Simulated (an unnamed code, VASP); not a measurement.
# Cd: VASP beside the unnamed code

```
CELL_PARAMETERS angstrom
-1.63490 1.63490 2.12537
1.63490 -1.63490 2.12537
1.63490 1.63490 -2.12537
ATOMIC_POSITIONS crystal
Cd 0.00000 0.00000 0.00000
```

Alike in both runs: task single point; functional r2SCAN; k mesh 20 × 20 × 20; occupations gaussian, width 0.15 eV; no spin polarisation.

|  | VASP | unnamed code |
| --- | --- | --- |
| version | VASP 6.6.1 | unnamed code |
| potentials or method | VASP PAW PBE potentials, release 64 (Cd) | scalar-relativistic, plane waves, PAW |
| plane-wave cutoff (eV) | 520 | 500 |
| valence electrons in the cell | 12 | 20 |

```csv
,VASP,unnamed code,unnamed code less VASP
gap on the k mesh at the Fermi level (eV),none,none,-
pressure (GPa),-1.7,-2.0,-0.25
"traceless stress, the component that is largest in VASP (GPa)",1.10,1.09,-0.006
```

VASP's potentials were made for PBE, not for r2SCAN. A gap of «none» marks a metal or a gap that the smearing closes. VASP's potentials hold 12 valence electrons a cell and the unnamed code's 20, so a difference there can come from the potentials and not from the codes.
